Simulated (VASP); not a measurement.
# TlCl (Fm-3m) in VASP: notebook

TlCl is run at these levels: PBEsol, HSE06, PBE-based screened hybrid with 75 % exact exchange; tasks: single point.

All numbers are computed with VASP 6.6.1; they aren't measurements. Logs are shortened: lines on timing, memory, paths and dates and some standing lists are left out, and cuts for length are marked.

## 1. The cell of the first run

It takes space group Fm-3m (No. 225, cubic). The conventional cell has a = 6.433 Å, b = 6.433 Å, c = 6.433 Å, α = 90.00°, β = 90.00°, γ = 90.00°. Tl (site symmetry m-3m) has 6 Cl at 3.22 Å within 4.2 Å. Cl (site symmetry m-3m) has 6 Tl at 3.22 Å within 4.2 Å.

## 2. Single point, PBEsol

Contents of INCAR:

```
SYSTEM = TlCl
ALGO = Normal
EDIFF = 1E-7
ENCUT = 520
GGA = PS
ISIF = 2
ISMEAR = 0
LASPH = .True.
LCHARG = .True.
LELF = .True.
LREAL = .False.
LVHAR = .True.
LWAVE = .False.
NBANDS = 17
NELM = 100
PREC = Accurate
SIGMA = 0.01
```

Contents of KPOINTS:

```
k-points
0
Gamma
  6 6 6
  0 0 0
```

Contents of POSCAR:

```
TlCl
1.0
    0.0000000000      3.2163560196      3.2163560196
    3.2163560196      0.0000000000      3.2163560196
    3.2163560196      3.2163560196      0.0000000000
Tl Cl
1 1
Direct
    0.0000000000      0.0000000000      0.0000000000
    0.5000000000      0.5000000000      0.5000000000
```

Potentials or basis: VASP PAW PBE potentials, release 64 (Tl_d, Cl).

Started as:

```sh
$ cat potpaw_PBE.64/Tl_d/POTCAR potpaw_PBE.64/Cl/POTCAR > POTCAR
$ mpirun -np 1 vasp_std > vasp.out
```

OUTCAR:

```text
SYSTEM = TlCl
   EDIFF = 1E-7
   ENCUT = 520
   GGA = PS
   ISIF = 2
   ISMEAR = 0
   LASPH = .True.
   LREAL = .False.
   NELM = 100
   PREC = Accurate

 ion  position               nearest neighbor table
   1  0.000  0.000  0.000-   2 3.22   2 3.22   2 3.22   2 3.22   2 3.22   2 3.22
   2  0.500  0.500  0.500-   1 3.22   1 3.22   1 3.22   1 3.22   1 3.22   1 3.22

  LATTYP: Found a face centered cubic cell.
 ALAT       =     6.4327120392

  Lattice vectors:

 A1 = (   0.0000000000,   3.2163560196,   3.2163560196)
 A2 = (   3.2163560196,   0.0000000000,   3.2163560196)
 A3 = (   3.2163560196,   3.2163560196,   0.0000000000)

Analysis of symmetry for initial positions (statically):
=====================================================================
 Subroutine PRICEL returns:
 Original cell was already a primitive cell.

 Routine SETGRP: Setting up the symmetry group for a
 face centered cubic supercell.

 Subroutine GETGRP returns: Found 48 space group operations
 (whereof 48 operations were pure point group operations)
 out of a pool of 48 trial point group operations.

The static configuration has the point symmetry O_h .

Analysis of symmetry for dynamics (positions and initial velocities):
=====================================================================
 Subroutine PRICEL returns:
 Original cell was already a primitive cell.

 Routine SETGRP: Setting up the symmetry group for a
 face centered cubic supercell.

 Subroutine GETGRP returns: Found 48 space group operations
 (whereof 48 operations were pure point group operations)
 out of a pool of 48 trial point group operations.

The dynamic configuration has the point symmetry O_h .

 Subroutine INISYM returns: Found 48 space group operations
 (whereof 48 operations are pure point group operations),
 and found     1 'primitive' translations

----------------------------------------------------------------------------------------

                                     Primitive cell

  volume of cell :      66.5461

  direct lattice vectors                    reciprocal lattice vectors
     0.000000000  3.216356020  3.216356020    -0.155455427  0.155455427  0.155455427
     3.216356020  0.000000000  3.216356020     0.155455427 -0.155455427  0.155455427
     3.216356020  3.216356020  0.000000000     0.155455427  0.155455427 -0.155455427

  length of vectors
     4.548614304  4.548614304  4.548614304     0.269256699  0.269256699  0.269256699

  position of ions in fractional coordinates (direct lattice)
     0.000000000  0.000000000  0.000000000
     0.500000000  0.500000000  0.500000000

  ion indices of the primitive-cell ions
   primitive index   ion index
                 1           1
                 2           2

----------------------------------------------------------------------------------------

 KPOINTS: k-points

Automatic generation of k-mesh.
 Grid dimensions read from file:
 generate k-points for:    6    6    6

 Generating k-lattice:

  Cartesian coordinates                     Fractional coordinates (reciprocal lattice)
    -0.025909238  0.025909238  0.025909238     0.166666667  0.000000000  0.000000000
     0.025909238 -0.025909238  0.025909238     0.000000000  0.166666667  0.000000000
     0.025909238  0.025909238 -0.025909238     0.000000000  0.000000000  0.166666667

  Length of vectors
     0.044876116  0.044876116  0.044876116

  Shift w.r.t. Gamma in fractional coordinates (k-lattice)
     0.000000000  0.000000000  0.000000000

 Subroutine IBZKPT returns following result:
 ===========================================

 Found     16 irreducible k-points:

 Following reciprocal coordinates:
            Coordinates               Weight
  0.000000  0.000000  0.000000      1.000000
  0.166667  0.000000  0.000000      8.000000
  0.333333  0.000000  0.000000      8.000000
  0.500000  0.000000  0.000000      4.000000
  0.166667  0.166667  0.000000      6.000000
  0.333333  0.166667  0.000000     24.000000
[... 8 lines left out ...]
 -0.333333  0.333333  0.166667     24.000000
 -0.333333  0.500000  0.166667     12.000000
   k-points           NKPTS =     16   k-points in BZ     NKDIM =     16   number of bands    NBANDS=     17
   number of dos      NEDOS =    301   number of ions     NIONS =      2
   total plane-waves  NPLWV =  46656
   dimension x,y,z NGX =    36 NGY =   36 NGZ =   36
   dimension x,y,z NGXF=    72 NGYF=   72 NGZF=   72
   ions per type =               1   1
   NGX,Y,Z   is equivalent  to a cutoff of  13.16, 13.16, 13.16 a.u.
   NGXF,Y,Z  is equivalent  to a cutoff of  26.32, 26.32, 26.32 a.u.
 SYSTEM =  TlCl
   PREC   = accura    normal or accurate (medium, high low for compatibility)
   ISTART =      0    job   : 0-new  1-cont  2-samecut
   ICHARG =      2    charge: 1-file 2-atom 10-const
   ISPIN  =      1    spin polarized calculation?
   LNONCOLLINEAR =      F non collinear calculations
   LSORBIT =      F    spin-orbit coupling
   LASPH  =      T    aspherical Exc in radial PAW
   ENCUT  =  520.0 eV  38.22 Ry    6.18 a.u.   8.46  8.46  8.46*2*pi/ulx,y,z
   NELM   =    100;   NELMIN=  2; NELMDL= -5     # of ELM steps
   EDIFF  = 0.1E-06   stopping-criterion for ELM
   LREAL  =      F    real-space projection
   EDIFFG = 0.1E-05   stopping-criterion for IOM
   NSW    =      0    number of steps for IOM
   IBRION =     -1    ionic relax: 0-MD 1-quasi-New 2-CG
   NFREE  =      0    steps in history (QN), initial steepest desc. (CG)
   ISIF   =      2    stress and relaxation
   ISYM   =      2    0-nonsym 1-usesym 2-fastsym
   POTIM  = 0.5000    time-step for ionic-motion
   TEBEG  =    0.0;   TEEND  =   0.0 temperature during run
   PSTRESS=    0.0 pullay stress
   NELECT =      20.0000    total number of electrons
   NUPDOWN=      -1.0000    fix difference up-down
   EMIN   =  10.00;   EMAX   =-10.00  energy-range for DOS
   EFERMI =   0.00;   METHOD = LEGACY
   ISMEAR =     0;   SIGMA  =   0.01  broadening in eV -4-tet -1-fermi 0-gaus
   EFERMI_NEDOS =   21; number of points for ismear=-14 and -15
   IALGO  =     38    algorithm
   IMIX   =      4    mixing-type and parameters
     AMIX     =   0.40;   BMIX     =  1.00
     AMIX_MAG =   1.60;   BMIX_MAG =  1.00
  volume/ion in A,a.u.               =      33.27       224.54
  Fermi-wavevector in a.u.,A,eV,Ry     =   1.096589  2.072254 16.361119  1.202508
  Thomas-Fermi vector in A             =   2.232934
   LORBIT       =      0    0 simple, 1 ext, 2 COOP (PROOUT), +10 PAW based schemes
   GGA     = PS    functional components
   LHFCALC =     F    Hartree Fock is set to
   AEXX    =    0.0000 exact exchange contribution
   IVDW    =     0    specifies the selected vdW correction
   LEPSILON=     F    determine dielectric tensor
   LRPA    =     F    only Hartree local field effects (RPA)
 non-spin polarized calculation
 Gauss-broadening in eV      SIGMA  =   0.01
  energy-cutoff  :      520.00
  volume of cell :       66.55
 maximum number of plane-waves:      1820
 NGX is ok and might be reduce to    36
   NGX = 17   NGY = 17   NGZ = 17

 number of electron      20.0000001 magnetization

 Free energy of the ion-electron system (eV)
  ---------------------------------------------------
  ext. energy  EPLUGINS =         0.00000000
  ---------------------------------------------------
  free energy    TOTEN  =        -6.46240875 eV

  energy without entropy =       -6.46240875  energy(sigma->0) =       -6.46240875

 E-fermi :   1.5693     XC(G=0):  -8.4150

 val. band max:        1.5160381910   @ k =   0.5000   0.0000   0.0000
 cond. band min:       3.7907432255   @ k =   0.5000   0.0000   0.0000
 fundamental gap:      2.2747050345
 Fermi energy:         1.5693084742

 k-point     1 :       0.0000    0.0000    0.0000
  band No.  band energies     occupation
      1     -12.3032      2.00000
      2      -8.2273      2.00000
      3      -8.2273      2.00000
      4      -8.2273      2.00000
      5      -8.2074      2.00000
      6      -8.2074      2.00000
[... 9 lines left out ...]
     16      10.3483      0.00000
     17      11.1315      0.00000

 k-point     2 :       0.1667    0.0000    0.0000
  band No.  band energies     occupation
      1     -12.2613      2.00000
      2      -8.2273      2.00000
      3      -8.2255      2.00000
      4      -8.2255      2.00000
      5      -8.2092      2.00000
      6      -8.2092      2.00000
[... 9 lines left out ...]
     16      10.8569      0.00000
     17      12.7561      0.00000

 k-point     3 :       0.3333    0.0000    0.0000
  band No.  band energies     occupation
      1     -12.1749      2.00000
      2      -8.2436      2.00000
      3      -8.2436      2.00000
      4      -8.2290      2.00000
      5      -8.1911      2.00000
      6      -8.1911      2.00000
[... 9 lines left out ...]
     16      12.0091      0.00000
     17      13.9497      0.00000

 k-point     4 :       0.5000    0.0000    0.0000
  band No.  band energies     occupation
      1     -12.1303      2.00000
      2      -8.2539      2.00000
      3      -8.2539      2.00000
      4      -8.2307      2.00000
      5      -8.1806      2.00000
      6      -8.1806      2.00000
[... 9 lines left out ...]
     16      13.2864      0.00000
     17      13.2864      0.00000

 k-point     5 :       0.1667    0.1667    0.0000
  band No.  band energies     occupation
      1     -12.2521      2.00000
      2      -8.2337      2.00000
      3      -8.2211      2.00000
      4      -8.2138      2.00000
      5      -8.2138      2.00000
      6      -8.2013      2.00000
[... 9 lines left out ...]
     16      11.8315      0.00000
     17      11.9858      0.00000

 k-point     6 :       0.3333    0.1667    0.0000
  band No.  band energies     occupation
      1     -12.1908      2.00000
      2      -8.2347      2.00000
      3      -8.2211      2.00000
      4      -8.2184      2.00000
      5      -8.1959      2.00000
      6      -8.1864      2.00000
[... 9 lines left out ...]
     16      12.7778      0.00000
     17      13.8105      0.00000

 k-point     7 :       0.5000    0.1667    0.0000
  band No.  band energies     occupation
      1     -12.1375      2.00000
      2      -8.2358      2.00000
      3      -8.2323      2.00000
      4      -8.2181      2.00000
      5      -8.1784      2.00000
      6      -8.1779      2.00000
[... 9 lines left out ...]
     16      13.4732      0.00000
     17      13.4920      0.00000

 k-point     8 :      -0.3333    0.1667    0.0000
  band No.  band energies     occupation
      1     -12.1469      2.00000
      2      -8.2424      2.00000
      3      -8.2307      2.00000
      4      -8.2200      2.00000
      5      -8.1915      2.00000
      6      -8.1723      2.00000
[... 9 lines left out ...]
     16      12.5325      0.00000
     17      13.5624      0.00000

 k-point     9 :      -0.1667    0.1667    0.0000
  band No.  band energies     occupation
      1     -12.2093      2.00000
      2      -8.2328      2.00000
      3      -8.2272      2.00000
      4      -8.2260      2.00000
      5      -8.2115      2.00000
      6      -8.1866      2.00000
[... 9 lines left out ...]
     16      11.8516      0.00000
     17      12.8610      0.00000

 k-point    10 :       0.3333    0.3333    0.0000
  band No.  band energies     occupation
      1     -12.1789      2.00000
      2      -8.2466      2.00000
      3      -8.1891      2.00000
      4      -8.1846      2.00000
      5      -8.1846      2.00000
      6      -8.1656      2.00000
[... 9 lines left out ...]
     16      13.4987      0.00000
     17      14.2818      0.00000

 k-point    11 :       0.5000    0.3333    0.0000
  band No.  band energies     occupation
      1     -12.1515      2.00000
      2      -8.2426      2.00000
      3      -8.1995      2.00000
      4      -8.1819      2.00000
      5      -8.1735      2.00000
      6      -8.1278      2.00000
[... 9 lines left out ...]
     16      14.0669      0.00000
     17      14.1740      0.00000

 k-point    12 :      -0.3333    0.3333    0.0000
  band No.  band energies     occupation
      1     -12.1354      2.00000
      2      -8.2285      2.00000
      3      -8.2210      2.00000
      4      -8.1975      2.00000
      5      -8.1823      2.00000
      6      -8.1405      2.00000
[... 9 lines left out ...]
     16      13.0460      0.00000
     17      14.3073      0.00000

 k-point    13 :       0.5000    0.5000    0.0000
  band No.  band energies     occupation
      1     -12.1583      2.00000
      2      -8.2531      2.00000
      3      -8.1830      2.00000
      4      -8.1689      2.00000
      5      -8.1689      2.00000
      6      -8.0910      2.00000
[... 9 lines left out ...]
     16      14.1977      0.00000
     17      14.9915      0.00000

 k-point    14 :       0.5000    0.3333    0.1667
  band No.  band energies     occupation
      1     -12.1538      2.00000
      2      -8.2300      2.00000
      3      -8.2212      2.00000
      4      -8.2039      2.00000
      5      -8.1851      2.00000
      6      -8.1593      2.00000
[... 9 lines left out ...]
     16      13.3819      0.00000
     17      13.6092      0.00000

 k-point    15 :      -0.3333    0.3333    0.1667
  band No.  band energies     occupation
      1     -12.1353      2.00000
      2      -8.2280      2.00000
      3      -8.2136      2.00000
      4      -8.2111      2.00000
      5      -8.1759      2.00000
      6      -8.1414      2.00000
[... 9 lines left out ...]
     16      14.1032      0.00000
     17      14.1371      0.00000

 k-point    16 :      -0.3333    0.5000    0.1667
  band No.  band energies     occupation
      1     -12.1424      2.00000
      2      -8.2338      2.00000
      3      -8.2064      2.00000
      4      -8.1917      2.00000
      5      -8.1689      2.00000
      6      -8.1095      2.00000
[... 9 lines left out ...]
     16      13.6625      0.00000
     17      14.9909      0.00000

------------------------ aborting loop because EDIFF is reached ----------------------------------------

  FORCE on cell =-STRESS in cart. coord.  units (eV):
  Direction    XX          YY          ZZ          XY          YZ          ZX
  --------------------------------------------------------------------------------------
  -------------------------------------------------------------------------------------
  Total       -0.4229305     -0.4229305     -0.4229305     -0.0000000     -0.0000000      0.0000000
  in kB      -10.1825655    -10.1825655    -10.1825655     -0.0000000     -0.0000000      0.0000000
  external PRESSURE =     -10.1825655 kB  Pullay stress =       0.0000000 kB

 VOLUME and BASIS-vectors are now :
 -----------------------------------------------------------------------------
  energy-cutoff  :      520.00
  volume of cell :       66.55
      direct lattice vectors                 reciprocal lattice vectors
     0.000000000  3.216356020  3.216356020    -0.155455427  0.155455427  0.155455427
     3.216356020  0.000000000  3.216356020     0.155455427 -0.155455427  0.155455427
     3.216356020  3.216356020  0.000000000     0.155455427  0.155455427 -0.155455427

 POSITION                                       TOTAL-FORCE (eV/Angst)
 -----------------------------------------------------------------------------------
      0.00000      0.00000      0.00000         0.000000     -0.000000     -0.000000
      3.21636      3.21636      3.21636        -0.000000      0.000000      0.000000
 -----------------------------------------------------------------------------------
    total drift:                                0.000000      0.000000      0.000000

  FREE ENERGIE OF THE ION-ELECTRON SYSTEM (eV)
  ---------------------------------------------------
  free  energy   TOTEN  =        -6.4624087461 eV

  energy  without entropy=       -6.4624087461  energy(sigma->0) =       -6.46240875
```

Wall time 37 s (1 thread of AMD EPYC 7R43 (Zen 3), shared host); peak memory 0.16 GiB.

What came out:

```yaml
Free_energy: -6.4624 eV
Pressure: -1.0 GPa
Band_gap_on_the_k_mesh: 2.27 eV
```

Caveat: the PAW data sets were made with another functional, which shifts forces and pressure a little; spin-orbit coupling is left out, which moves the levels of the heavy elements. A k mesh can miss the band edges.

(Continued in part 2 of 2.)
